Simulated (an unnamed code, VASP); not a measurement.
TiSi2 in VASP and in the unnamed code

Contents of INCAR:

```
SYSTEM = TiSi2
ALGO = Normal
EDIFF = 1E-7
ENCUT = 520
GGA = CA
ISIF = 2
ISMEAR = 0
LASPH = .TRUE.
LCHARG = .FALSE.
LREAL = .FALSE.
LWAVE = .FALSE.
NBANDS = 17
NELM = 100
PREC = Accurate
SIGMA = 0.15
```

The input KPOINTS:

```
k-points
0
G
  18 18 18
  0 0 0
```

POSCAR

```
TiSi2
1.0
   -1.4794824127      1.7146438417      4.2097569496
    1.4794824127     -1.7146438417      4.2097569496
    1.4794824127      1.7146438417     -4.2097569496
Ti Si
1 2
Direct
    0.0000000000      0.0000000000      0.0000000000
    0.3188444216      0.3188444216      0.0000000000
    0.6811555784      0.6811555784      0.0000000000
```

Input for the unnamed code:

```yaml
crystal:
  lattice:
    - [-1.4794824127, 1.7146438417, 4.2097569496]
    - [1.4794824127, -1.7146438417, 4.2097569496]
    - [1.4794824127, 1.7146438417, -4.2097569496]
  atoms:
    - { symbol: Ti, position: [0.0, 0.0, 0.0] }
    - { symbol: Si, position: [0.3188444216, 0.3188444216, 0.0] }
    - { symbol: Si, position: [0.6811555784, 0.6811555784, 0.0] }
basis:
  ecutwfc: 520.0
kpoints:
  mp_grid: { grid: [18, 18, 18] }
hamiltonian:
  xc: lda
  pseudopotentials: { kind: paw, paw: { folder: soft_1 } }
scf:
  occupations: { method: gaussian, width: 0.15 }
output:
  forces: true
  stress: true
  eigenvalues: true
```

Alike in both runs: task single point; functional LDA; k mesh 18 × 18 × 18; occupations gaussian, width 0.15 eV; no spin polarisation.

|  | VASP | unnamed code |
| --- | --- | --- |
| version | VASP 6.6.1 | unnamed code |
| potentials or method | VASP PAW LDA potentials, release 64 (Ti_sv, Si) | scalar-relativistic, plane waves, PAW |
| plane-wave cutoff (eV) | 520 | 520 |
| valence electrons in the cell | 20 | 20 |

```csv
,VASP,unnamed code,unnamed code less VASP
gap on the k mesh at the Fermi level (eV),none,none,-
pressure (GPa),-6.5,-6.7,-0.20
"traceless stress, the component that is largest in VASP (GPa)",-2.57,-2.57,-0.004
rms of the force components (eV/Å),0.404,0.405,+0.0009
```

The unnamed code warns that its potentials were made for another functional, while VASP's fit it. LDA's correlation is that of Perdew and Zunger in VASP and of Perdew and Wang (1992) in the unnamed code. Atom by atom the forces differ by 0.001 eV/Å (rms over components). A gap of «none» marks a metal or a gap that the smearing closes.

Time and hardware:

|  | VASP | unnamed code |
| --- | --- | --- |
| wall time | not given | 31 s |
| run on | 1 core | 2 threads |
| processor | Intel Xeon 6975P-C (Granite Rapids) | Arm Neoverse N1 |
| launch command | `mpirun -np 1 vasp_std > vasp.out` | `dft run input.yaml --threads 2 --pin off --max-ram 4096MiB --backend cpu --events-out ev --progress --plain --runs-dir out` |

Each time is that of a single run on a shared host, so it is rough. A time includes anything else that the run computed. The unnamed code was a development build.
